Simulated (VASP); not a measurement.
Write the native input for VASP 6.6.1 that does the following.

```yaml
Task: single point
Functional: r2SCAN-based global hybrid with 50 % exact exchange
Potentials_or_basis: VASP PAW PBE potentials, release 64 (Sb)
Cutoff: 500 eV
k_mesh: 5 × 5 × 5
Occupations: fermi-dirac, width 0.05 eV
Spin: no spin polarisation
Dipole_correction: no
Grid_for_exact_exchange_PRECFOCK: Normal
Share_of_exact_exchange: 0.5
Second_try: not_converged
Further_INCAR_settings: ALGO = All; EDIFF = 1e-06; NBANDS = 8
```

The system is Sb.

```
Sb
1.0
     3.16000    0.00000    0.00000
     0.00000    3.16000    0.00000
     0.00000    0.00000    3.16000
Sb
1
Direct
  0.00000 0.00000 0.00000
```

This isn't the form of Sb at room conditions, which is rhombohedral.

One way to write it, as run:

POSCAR

```
Sb
1.0
    3.1600000000      0.0000000000      0.0000000000
    0.0000000000      3.1600000000      0.0000000000
    0.0000000000      0.0000000000      3.1600000000
Sb
1
Direct
    0.0000000000      0.0000000000      0.0000000000
```

INCAR.step1

```
  PREC = Accurate
  ENCUT = 500
  EDIFF = 1E-5
  ISMEAR = -1
  SIGMA = 0.05
  LREAL = False
  LASPH = True
  NELM = 300
  ALGO = All
  ISIF = 2
  LWAVE = True
  GGA = PE
  NBANDS = 8
  GGA_COMPAT = False
  ISEARCH = 1
  KPAR = 4
```

INCAR.step2

```
  PREC = Accurate
  ENCUT = 500
  EDIFF = 1E-6
  ISMEAR = -1
  SIGMA = 0.05
  LREAL = False
  LASPH = True
  NELM = 300
  ALGO = All
  ISIF = 2
  LWAVE = False
  LCHARG = True
  METAGGA = R2SCAN
  LHFCALC = True
  AEXX = 0.5
  LMIXTAU = True
  PRECFOCK = Normal
  LVHAR = True
  ISTART = 1
  NBANDS = 8
  GGA_COMPAT = False
  ISEARCH = 1
  KPAR = 4
```

KPOINTS

```
Automatic mesh
0
Gamma
  5 5 5
```

Potentials or basis: VASP PAW PBE potentials, release 64 (Sb).

The run is started by

```bash
$ cat potpaw_PBE.64/Sb/POTCAR > POTCAR
$ cp INCAR.step1 INCAR
$ mpirun -np 4 vasp_std > vasp.out
$ cp INCAR.step2 INCAR
$ mpirun -np 4 vasp_std > vasp.out
```

It gave:

```
Pressure               : -9.7 GPa
Band gap on the k mesh : zero (an odd number of electrons rules out a gap without spin polarisation)
```

Caveat: the k points lie up to 0.40 Å⁻¹ apart, too coarse for converged energies and pressures of a metal; the PAW data sets were made with another functional, which shifts forces and pressure a little; spin-orbit coupling is left out, which moves the levels of the heavy elements; an odd number of electrons without spin polarisation forces a metal; a magnetic or distorted state may lie lower.

Run time: 2.9 min on 4 MPI ranks on Intel(R) Xeon(R) Platinum 8488C (Sapphire Rapids), on a shared host, peak memory 0.13 GiB a rank.
